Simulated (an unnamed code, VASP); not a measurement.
**One calculation of SnO3, two programs**

```
Sn O
1.0
     4.27228    0.00000   -0.00707
     0.00000    3.16184    0.00000
    -0.96289    0.00000    7.71208
Sn O
2 6
Direct
  0.28333 0.25000 0.65075
  0.71667 0.75000 0.34925
  0.50911 0.75000 0.81035
  0.13471 0.75000 0.81100
  0.24151 0.75000 0.46307
  0.49089 0.25000 0.18965
  0.86529 0.25000 0.18900
  0.75849 0.25000 0.53693
```

Alike in both runs: functional PBE; k mesh 4 × 5 × 2; occupations gaussian, width 0.2 eV; no spin polarisation.

The unnamed code relaxed the structure, and its values are those at the end. VASP's run is a single point on that final structure, the one shown.

```csv
,VASP,unnamed code
version,VASP 6.6.1,unnamed code
potentials or method,"VASP PAW PBE potentials, release 64 (Sn_d, O)","scalar-relativistic, plane waves, PAW"
plane-wave cutoff (eV),520,420
valence electrons in the cell,64,64
```

The unnamed code gave:

| Property | Result |
| --- | --- |
| gap on the k mesh at the Fermi level (eV) | 1.00 |
| least direct gap on the mesh (eV) | 1.18 |
| pressure (GPa) | 0.0 |
| rms of the force components (eV/Å) | 0.014 |

Question: Estimate VASP's values.

Answer: gap on the k mesh at the Fermi level (eV): 0.97; least direct gap on the mesh (eV): 1.15; pressure (GPa): 0.6; rms of the force components (eV/Å): 0.065.

The functional is the same, so the differences come from potentials, cutoffs and numerics.

How long it took:

|  | unnamed code | VASP |
| --- | --- | --- |
| wall time | 15 s | not given |
| run on | 1 thread | 1 core |
| processor | Intel Xeon 6975P-C (Granite Rapids) | Intel Xeon 6975P-C (Granite Rapids) |
| launch command | `dft run input.yaml --threads 1 --pin off --max-ram 2560MiB --backend cpu --events-out ev --progress --plain --runs-dir out` | `mpirun -np 1 vasp_std > vasp.out` |

Each run was timed once on a host shared with other jobs, which can slow it. The unnamed code's time covers its whole relaxation, of 6 steps. The unnamed code was a development build. These times show the scale of the cost.
